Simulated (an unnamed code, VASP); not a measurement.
# Ge: VASP beside the unnamed code

```
Ge
1.0
    -2.55285    2.55285    1.40767
     2.55285   -2.55285    1.40767
     2.55285    2.55285   -1.40767
Ge
2
Direct
  0.25000 0.75000 0.50000
  0.50000 0.50000 0.00000
```

Alike in both runs: functional PBEsol; k mesh 13 × 13 × 13; no spin polarisation.

The unnamed code relaxed the structure, and its values are those at the end. VASP's run is a single point on that final structure, the one shown.

|  | VASP | unnamed code |
| --- | --- | --- |
| version | VASP 6.6.1 | unnamed code |
| potentials or method | VASP PAW PBE potentials, release 64 (Ge_d), cutoff 520 eV | plane waves, PAW |
| occupations | fermi-dirac, width 0.1 eV | fermi-dirac |
| valence electrons in the cell | 28 | 28 |

|  | VASP | unnamed code | unnamed code less VASP |
| --- | --- | --- | --- |
| pressure (GPa) | 0.0 | 0.0 | +0.07 |

VASP's potentials were made for PBE, not for PBEsol.
